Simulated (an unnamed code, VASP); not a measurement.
One calculation of AgBr, two programs

INCAR

```
PREC = Accurate
ENCUT = 500
EDIFF = 1E-6
ISMEAR = -1
SIGMA = 0.05
LREAL = False
LASPH = True
NELM = 120
ALGO = Normal
ISIF = 2
LWAVE = False
LCHARG = True
GGA = PE
LELF = True
LVHAR = True
NBANDS = 16
GGA_COMPAT = False
```

File KPOINTS:

```
regular mesh
0
Gamma
  6 6 6
```

The input POSCAR:

```
AgBr
1.0
    0.0000000000      2.8701500000      2.8701500000
    2.8701500000      0.0000000000      2.8701500000
    2.8701500000      2.8701500000      0.0000000000
Ag Br
1 1
Direct
    0.0000000000      0.0000000000      0.0000000000
    0.5000000000      0.5000000000      0.5000000000
```

The input input.yaml:

```yaml
crystal:
  lattice:
    - [0.0, 2.87015, 2.87015]
    - [2.87015, 0.0, 2.87015]
    - [2.87015, 2.87015, 0.0]
  atoms:
    - { symbol: Ag, position: [0.0, 0.0, 0.0] }
    - { symbol: Br, position: [0.5, 0.5, 0.5] }
kpoints:
  mp_grid: { grid: [6, 6, 6] }
scf:
  occupations: { method: fermi_dirac, width: 0.05 }
hamiltonian:
  xc: pbe
  pseudopotentials: { kind: all_electron, datasets: crystal }
output:
  forces: true
  stress: true
  eigenvalues: true
  elf: true
  volumetric_format: npy
```

Alike in both runs: task single point; functional PBE; k mesh 6 × 6 × 6; occupations fermi-dirac, width 0.05 eV; no spin polarisation.

|  | VASP | unnamed code |
| --- | --- | --- |
| version | VASP 6.6.1 | unnamed code |
| potentials or method | VASP PAW PBE potentials, release 64 (Ag, Br), cutoff 500 eV | all-electron PAW datasets made for the crystal |

```csv
,VASP,unnamed code,unnamed code less VASP
gap on the k mesh at the Fermi level (eV),0.67,0.67,+0.002
least direct gap on the mesh (eV),2.61,2.61,+0.002
pressure (GPa),2.3,2.3,+0.04
```

The unnamed code ran all-electron here, and VASP with PAW potentials.

Run times:

- unnamed code: 4.5 s of wall time on 1 thread of an AMD EPYC 7R13 (Zen 3), started by `dft run input.yaml --threads 1 --pin off --max-ram 3072MiB --backend cpu --events-out ev --progress --plain --runs-dir out`.

Each run was timed once on a shared host, so it is rough. A run may also have computed things that aren't shown. The unnamed code was a development build. These times show the scale of the cost.
